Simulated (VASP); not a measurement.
# CaScB2 (P4/mmm) in VASP: further runs

Runs on CaScB2. Level: PBE. Tasks: single point, relaxation of cell and atoms.

All numbers are computed with VASP 6.6.1; they aren't measurements. Logs are shortened: lines on timing, memory, paths and dates and some standing lists are left out, and cuts for length are marked.

### 1 The cell of the first run

It takes space group P4/mmm (No. 123, tetragonal). The conventional cell has a = 4.362 Å, b = 4.362 Å, c = 3.138 Å, α = 90.00°, β = 90.00°, γ = 90.00°. Within 3.5 Å of Ca (site symmetry 4/mmm) lie 8 B at 2.69 Å and 4 Sc at 3.08 Å and 2 Ca at 3.14 Å. Within 3.5 Å of Sc (site symmetry 4/mmm) lie 8 B at 2.69 Å and 4 Ca at 3.08 Å and 2 Sc at 3.14 Å. B (site symmetry mmm) has 4 Ca at 2.69 Å and 4 Sc at 2.69 Å and 6 B at 3.08 to 3.14 Å within 3.5 Å.

### 2 Single point, PBE

The input, INCAR:

```
SYSTEM = CaScB2
ALGO = Normal
EDIFF = 1E-7
ENCUT = 520
GGA = PE
ISIF = 2
ISMEAR = 0
LASPH = .TRUE.
LCHARG = .FALSE.
LREAL = .FALSE.
LWAVE = .FALSE.
NBANDS = 22
NELM = 100
PREC = Accurate
SIGMA = 0.1
```

The input, KPOINTS:

```
k-points
0
G
  4 4 6
  0 0 0
```

The input, POSCAR:

```
CaScB2
1.0
    4.3623903364      0.0000000000      0.0000000000
    0.0000000000      4.3623903364      0.0000000000
    0.0000000000      0.0000000000      3.1376549444
Ca Sc B
1 1 2
Direct
    0.5000000000      0.5000000000      0.5000000000
    0.0000000000      0.0000000000      0.5000000000
    0.0000000000      0.5000000000      0.0000000000
    0.5000000000      0.0000000000      0.0000000000
```

Potentials or basis: VASP PAW PBE potentials, release 64 (Ca_sv, Sc_sv, B).

Run with:

```bash
$ cat potpaw_PBE.64/Ca_sv/POTCAR potpaw_PBE.64/Sc_sv/POTCAR potpaw_PBE.64/B/POTCAR > POTCAR
$ mpirun -np 1 vasp_std > vasp.out
```

OUTCAR:

```text
SYSTEM = CaScB2
   EDIFF = 1E-7
   ENCUT = 520
   GGA = PE
   ISIF = 2
   ISMEAR = 0
   LASPH = .TRUE.
   LREAL = .FALSE.
   NELM = 100
   PREC = Accurate

 ion  position               nearest neighbor table
   1  0.500  0.500  0.500-   2 3.08   2 3.08   2 3.08   2 3.08
   2  0.000  0.000  0.500-   3 2.69   4 2.69   3 2.69   4 2.69   3 2.69   3 2.69   4 2.69   4 2.69
                             1 3.08   1 3.08   1 3.08   1 3.08
   3  0.000  0.500  0.000-   2 2.69   2 2.69   2 2.69   2 2.69
   4  0.500  0.000  0.000-   2 2.69   2 2.69   2 2.69   2 2.69

  LATTYP: Found a simple tetragonal cell.
 ALAT       =     4.3623903364
 C/A-ratio  =     0.7192513055

  Lattice vectors:

 A1 = (   4.3623903364,   0.0000000000,   0.0000000000)
 A2 = (   0.0000000000,   4.3623903364,   0.0000000000)
 A3 = (   0.0000000000,   0.0000000000,   3.1376549444)

Analysis of symmetry for initial positions (statically):
=====================================================================
 Subroutine PRICEL returns:
 Original cell was already a primitive cell.

 Routine SETGRP: Setting up the symmetry group for a
 simple tetragonal supercell.

 Subroutine GETGRP returns: Found 16 space group operations
 (whereof 16 operations were pure point group operations)
 out of a pool of 16 trial point group operations.

The static configuration has the point symmetry D_4h.

Analysis of symmetry for dynamics (positions and initial velocities):
=====================================================================
 Subroutine PRICEL returns:
 Original cell was already a primitive cell.

 Routine SETGRP: Setting up the symmetry group for a
 simple tetragonal supercell.

 Subroutine GETGRP returns: Found 16 space group operations
 (whereof 16 operations were pure point group operations)
 out of a pool of 16 trial point group operations.

The dynamic configuration has the point symmetry D_4h.

 Subroutine INISYM returns: Found 16 space group operations
 (whereof 16 operations are pure point group operations),
 and found     1 'primitive' translations

----------------------------------------------------------------------------------------

                                     Primitive cell

  volume of cell :      59.7110

  direct lattice vectors                    reciprocal lattice vectors
     4.362390336  0.000000000  0.000000000     0.229232123  0.000000000  0.000000000
     0.000000000  4.362390336  0.000000000     0.000000000  0.229232123  0.000000000
     0.000000000  0.000000000  3.137654944     0.000000000  0.000000000  0.318709360

  length of vectors
     4.362390336  4.362390336  3.137654944     0.229232123  0.229232123  0.318709360

  position of ions in fractional coordinates (direct lattice)
     0.500000000  0.500000000  0.500000000
     0.000000000  0.000000000  0.500000000
     0.000000000  0.500000000  0.000000000
     0.500000000  0.000000000  0.000000000

  ion indices of the primitive-cell ions
   primitive index   ion index
                 1           1
                 2           2
                 3           3
                 4           4

----------------------------------------------------------------------------------------

 KPOINTS: k-points

Automatic generation of k-mesh.
 Grid dimensions read from file:
 generate k-points for:    4    4    6

 Generating k-lattice:

  Cartesian coordinates                     Fractional coordinates (reciprocal lattice)
     0.057308031  0.000000000  0.000000000     0.250000000  0.000000000  0.000000000
     0.000000000  0.057308031  0.000000000     0.000000000  0.250000000  0.000000000
     0.000000000  0.000000000  0.053118227     0.000000000  0.000000000  0.166666667

  Length of vectors
     0.057308031  0.057308031  0.053118227

  Shift w.r.t. Gamma in fractional coordinates (k-lattice)
     0.000000000  0.000000000  0.000000000

 Subroutine IBZKPT returns following result:
 ===========================================

 Found     24 irreducible k-points:

 Following reciprocal coordinates:
            Coordinates               Weight
  0.000000  0.000000  0.000000      1.000000
  0.250000  0.000000  0.000000      4.000000
  0.500000  0.000000  0.000000      2.000000
  0.250000  0.250000  0.000000      4.000000
  0.500000  0.250000  0.000000      4.000000
  0.500000  0.500000  0.000000      1.000000
[... 16 lines left out ...]
  0.500000  0.250000  0.500000      4.000000
  0.500000  0.500000  0.500000      1.000000
   k-points           NKPTS =     24   k-points in BZ     NKDIM =     24   number of bands    NBANDS=     22
   number of dos      NEDOS =    301   number of ions     NIONS =      4
   total plane-waves  NPLWV =  24576
   dimension x,y,z NGX =    32 NGY =   32 NGZ =   24
   dimension x,y,z NGXF=    64 NGYF=   64 NGZF=   48
   ions per type =               1   1   2
   NGX,Y,Z   is equivalent  to a cutoff of  12.19, 12.19, 12.72 a.u.
   NGXF,Y,Z  is equivalent  to a cutoff of  24.39, 24.39, 25.43 a.u.
 SYSTEM =  CaScB2
   PREC   = accura    normal or accurate (medium, high low for compatibility)
   ISTART =      0    job   : 0-new  1-cont  2-samecut
   ICHARG =      2    charge: 1-file 2-atom 10-const
   ISPIN  =      1    spin polarized calculation?
   LNONCOLLINEAR =      F non collinear calculations
   LSORBIT =      F    spin-orbit coupling
   LASPH  =      T    aspherical Exc in radial PAW
   ENCUT  =  520.0 eV  38.22 Ry    6.18 a.u.   8.11  8.11  5.83*2*pi/ulx,y,z
   NELM   =    100;   NELMIN=  2; NELMDL= -5     # of ELM steps
   EDIFF  = 0.1E-06   stopping-criterion for ELM
   LREAL  =      F    real-space projection
   EDIFFG = 0.1E-05   stopping-criterion for IOM
   NSW    =      0    number of steps for IOM
   IBRION =     -1    ionic relax: 0-MD 1-quasi-New 2-CG
   NFREE  =      0    steps in history (QN), initial steepest desc. (CG)
   ISIF   =      2    stress and relaxation
   ISYM   =      2    0-nonsym 1-usesym 2-fastsym
   POTIM  = 0.5000    time-step for ionic-motion
   TEBEG  =    0.0;   TEEND  =   0.0 temperature during run
   PSTRESS=    0.0 pullay stress
   NELECT =      27.0000    total number of electrons
   NUPDOWN=      -1.0000    fix difference up-down
   EMIN   =  10.00;   EMAX   =-10.00  energy-range for DOS
   EFERMI =   0.00;   METHOD = LEGACY
   ISMEAR =     0;   SIGMA  =   0.10  broadening in eV -4-tet -1-fermi 0-gaus
   EFERMI_NEDOS =   21; number of points for ismear=-14 and -15
   IALGO  =     38    algorithm
   IMIX   =      4    mixing-type and parameters
     AMIX     =   0.40;   BMIX     =  1.00
     AMIX_MAG =   1.60;   BMIX_MAG =  1.00
  volume/ion in A,a.u.               =      14.93       100.74
  Fermi-wavevector in a.u.,A,eV,Ry     =   1.256545  2.374526 21.482308  1.578905
  Thomas-Fermi vector in A             =   2.390248
   LORBIT       =      0    0 simple, 1 ext, 2 COOP (PROOUT), +10 PAW based schemes
   GGA     = PE    functional components
   LHFCALC =     F    Hartree Fock is set to
   AEXX    =    0.0000 exact exchange contribution
   IVDW    =     0    specifies the selected vdW correction
   LEPSILON=     F    determine dielectric tensor
   LRPA    =     F    only Hartree local field effects (RPA)
 non-spin polarized calculation
 Gauss-broadening in eV      SIGMA  =   0.10
  energy-cutoff  :      520.00
  volume of cell :       59.71
 maximum number of plane-waves:      1660
   NGX = 17   NGY = 17   NGZ = 11

 number of electron      26.9999999 magnetization

 Free energy of the ion-electron system (eV)
  ---------------------------------------------------
  ext. energy  EPLUGINS =         0.00000000
  ---------------------------------------------------
  free energy    TOTEN  =       -19.73901650 eV

  energy without entropy =      -19.73080856  energy(sigma->0) =      -19.73491253

 E-fermi :   4.6014     XC(G=0): -10.6948

 val. band max:        4.5882439456   @ k =   0.5000   0.2500   0.1667
 cond. band min:       4.6447896780   @ k =   0.2500   0.0000   0.0000
 fundamental gap:      0.0565457324
 Fermi energy:         4.6014059229

 k-point     1 :       0.0000    0.0000    0.0000
  band No.  band energies     occupation
      1     -44.8086      2.00000
      2     -34.9841      2.00000
      3     -23.4824      2.00000
      4     -23.4824      2.00000
      5     -23.2380      2.00000
      6     -16.1386      2.00000
[... 14 lines left out ...]
     21       8.4912      0.00000
     22       8.5720      0.00000

 k-point     2 :       0.2500    0.0000    0.0000
  band No.  band energies     occupation
      1     -44.8083      2.00000
      2     -34.9838      2.00000
      3     -23.4863      2.00000
      4     -23.4803      2.00000
      5     -23.2374      2.00000
      6     -16.1755      2.00000
[... 14 lines left out ...]
     21       9.0969      0.00000
     22       9.4842      0.00000

 k-point     3 :       0.5000    0.0000    0.0000
  band No.  band energies     occupation
      1     -44.8080      2.00000
      2     -34.9835      2.00000
      3     -23.4902      2.00000
      4     -23.4781      2.00000
      5     -23.2368      2.00000
      6     -16.2119      2.00000
[... 14 lines left out ...]
     21       9.3130      0.00000
     22      10.4389      0.00000

 k-point     4 :       0.2500    0.2500    0.0000
  band No.  band energies     occupation
      1     -44.8080      2.00000
      2     -34.9831      2.00000
      3     -23.4905      2.00000
      4     -23.4843      2.00000
      5     -23.2368      2.00000
      6     -16.1806      2.00000
[... 14 lines left out ...]
     21       9.2856      0.00000
     22       9.8484      0.00000

 k-point     5 :       0.5000    0.2500    0.0000
  band No.  band energies     occupation
      1     -44.8078      2.00000
      2     -34.9824      2.00000
      3     -23.4945      2.00000
      4     -23.4885      2.00000
      5     -23.2363      2.00000
      6     -16.1971      2.00000
[... 14 lines left out ...]
     21       9.6917      0.00000
     22      10.2102      0.00000

 k-point     6 :       0.5000    0.5000    0.0000
  band No.  band energies     occupation
      1     -44.8075      2.00000
      2     -34.9813      2.00000
      3     -23.4988      2.00000
      4     -23.4988      2.00000
      5     -23.2357      2.00000
      6     -16.1824      2.00000
[... 14 lines left out ...]
     21      10.2997      0.00000
     22      11.2057      0.00000

 k-point     7 :       0.0000    0.0000    0.1667
  band No.  band energies     occupation
      1     -44.8006      2.00000
      2     -34.9654      2.00000
      3     -23.4726      2.00000
      4     -23.4726      2.00000
      5     -23.3168      2.00000
      6     -16.1137      2.00000
[... 324 lines left out ...]
      6     -16.4538      2.00000
[... 14 lines left out ...]
     21       9.4724      0.00000
     22      10.4265      0.00000

 k-point    21 :       0.5000    0.0000    0.5000
  band No.  band energies     occupation
      1     -44.7759      2.00000
      2     -34.9081      2.00000
      3     -23.5453      2.00000
      4     -23.4501      2.00000
      5     -23.4393      2.00000
      6     -16.4509      2.00000
[... 14 lines left out ...]
     21       9.2319      0.00000
     22       9.3696      0.00000

 k-point    22 :       0.2500    0.2500    0.5000
  band No.  band energies     occupation
      1     -44.7760      2.00000
      2     -34.9077      2.00000
      3     -23.5454      2.00000
      4     -23.4502      2.00000
      5     -23.4448      2.00000
      6     -16.4501      2.00000
[... 14 lines left out ...]
     21       9.5372      0.00000
     22      10.4408      0.00000

 k-point    23 :       0.5000    0.2500    0.5000
  band No.  band energies     occupation
      1     -44.7757      2.00000
      2     -34.9071      2.00000
      3     -23.5445      2.00000
      4     -23.4539      2.00000
      5     -23.4485      2.00000
      6     -16.4464      2.00000
[... 14 lines left out ...]
     21       9.5877      0.00000
     22       9.6226      0.00000

 k-point    24 :       0.5000    0.5000    0.5000
  band No.  band energies     occupation
      1     -44.7755      2.00000
      2     -34.9060      2.00000
      3     -23.5436      2.00000
      4     -23.4576      2.00000
      5     -23.4576      2.00000
      6     -16.4419      2.00000
[... 14 lines left out ...]
     21       8.6865      0.00000
     22       9.7240      0.00000

------------------------ aborting loop because EDIFF is reached ----------------------------------------

  FORCE on cell =-STRESS in cart. coord.  units (eV):
  Direction    XX          YY          ZZ          XY          YZ          ZX
  --------------------------------------------------------------------------------------
  -------------------------------------------------------------------------------------
  Total        0.0437677      0.0437677      0.0896583      0.0000000      0.0000000      0.0000000
  in kB        1.1743836      1.1743836      2.4057290      0.0000000      0.0000000      0.0000000
  external PRESSURE =       1.5848320 kB  Pullay stress =       0.0000000 kB

 VOLUME and BASIS-vectors are now :
 -----------------------------------------------------------------------------
  energy-cutoff  :      520.00
  volume of cell :       59.71
      direct lattice vectors                 reciprocal lattice vectors
     4.362390336  0.000000000  0.000000000     0.229232123  0.000000000  0.000000000
     0.000000000  4.362390336  0.000000000     0.000000000  0.229232123  0.000000000
     0.000000000  0.000000000  3.137654944     0.000000000  0.000000000  0.318709360

 POSITION                                       TOTAL-FORCE (eV/Angst)
 -----------------------------------------------------------------------------------
      2.18120      2.18120      1.56883         0.000000      0.000000      0.000000
      0.00000      0.00000      1.56883         0.000000      0.000000      0.000000
      0.00000      2.18120      0.00000         0.000000      0.000000      0.000000
      2.18120      0.00000      0.00000         0.000000      0.000000      0.000000
 -----------------------------------------------------------------------------------
    total drift:                                0.000000     -0.000000     -0.000000

  FREE ENERGIE OF THE ION-ELECTRON SYSTEM (eV)
  ---------------------------------------------------
  free  energy   TOTEN  =       -19.7390165017 eV

  energy  without entropy=      -19.7308085641  energy(sigma->0) =      -19.73491253
```

Run time: 22 s. Hardware: 1 thread of AMD EPYC 7R13 (Zen 3), shared host; peak memory 0.15 GiB.

Results:

```yaml
Free_energy: -19.7390 eV
Pressure: 0.2 GPa
Band_gap_on_the_k_mesh: zero (an odd number of electrons rules out a gap without spin polarisation)
```

Levels at points of the mesh, in eV from the Fermi level:
```csv
k point,band 11,band 12,band 13,band 14,band 15,band 16,band 17,band 18
"(0.00, 0.00, 0.00)",-1.35,-1.35,0.10,0.47,1.80,2.56,2.71,2.71
"(0.50, 0.00, 0.00)",-1.54,-0.76,-0.72,-0.56,1.24,1.26,2.09,2.85
"(0.50, 0.50, 0.00)",-4.33,-3.66,0.57,0.77,0.77,0.95,1.74,1.85
"(0.00, 0.00, 0.50)",-2.77,-2.77,-2.76,-2.67,1.15,1.15,1.24,4.44
"(0.50, 0.00, 0.50)",-2.52,-2.44,-1.60,-0.89,1.39,1.78,1.94,2.32
"(0.50, 0.50, 0.50)",-1.85,-1.32,-1.32,-1.02,0.85,1.05,2.30,3.16
```

Caveat: the k points lie up to 0.36 Å⁻¹ apart, too coarse for converged energies and pressures of a metal; an odd number of electrons without spin polarisation forces a metal; a magnetic or distorted state may lie lower.

(Part 1 of 2 ends here.)

The gap in the log of VASP goes by the Fermi energy; the results here count the filled bands.